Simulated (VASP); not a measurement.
Set up this calculation in VASP 6.6.1, as the native input.

```yaml
Task: relaxation of the atoms
Functional: LDA
Potentials_or_basis: VASP PAW LDA potentials, release 64 (Mo_sv)
Cutoff: 450 eV
k_mesh: 9 × 9 × 1
Occupations: fermi-dirac, width 0.1 eV
Spin: no spin polarisation
Dipole_correction: yes
Further_INCAR_settings: ALGO = Normal; EDIFF = 1e-07; NELMDL = -8; IBRION = 2; EDIFFG = -0.01; NSW = 60
```

The structure of Mo lies in POSCAR:

```
Mo
1.0
    4.4006566667      0.0000000000      0.0000000000
   -2.2003283334      3.8110804667      0.0000000000
    0.0000000000      0.0000000000     19.5931000000
Mo
5
Direct
    0.8333333330      0.1666666670      0.4083064671
    0.1666666670      0.8333333330      0.4541532334
    0.5000000000      0.5000000000      0.5000000000
    0.8333333330      0.1666666670      0.5458467666
    0.1666666670      0.8333333330      0.5916935329
```

The input as run:

INCAR

```
PREC = Accurate ; ENCUT = 450
EDIFF = 1E-7 ; ISMEAR = -1
SIGMA = 0.1 ; LREAL = False
LASPH = True ; NELM = 120
ALGO = Normal ; ISIF = 2
LWAVE = False ; LCHARG = False
LDIPOL = True ; IDIPOL = 3
DIPOL = 0.5 0.5 0.500 ; IBRION = 2
NSW = 60 ; EDIFFG = -0.01
GGA_COMPAT = False ; NELMIN = 4
NELMDL = -8
```

KPOINTS

```
regular mesh
0
Gamma
  9 9 1
```

Potentials or basis: VASP PAW LDA potentials, release 64 (Mo_sv).

Run with:

```console
$ cat potpaw_LDA.64/Mo_sv/POTCAR > POTCAR
$ mpirun -np 1 vasp_std > vasp.out
```

Results of the run:

```json
{
  "Energy gained by relaxing": "184.7 meV/atom",
  "Ionic steps": "6",
  "Largest force after relaxing": "0.007 eV/Å",
  "Band gap on the k mesh": "zero (bands 35 and 36 overlap by 0.05 eV)"
}
```

Run time: 16 min on 1 thread of Oxide Virtual Turin-like Processor, on a shared host, peak memory 0.28 GiB.
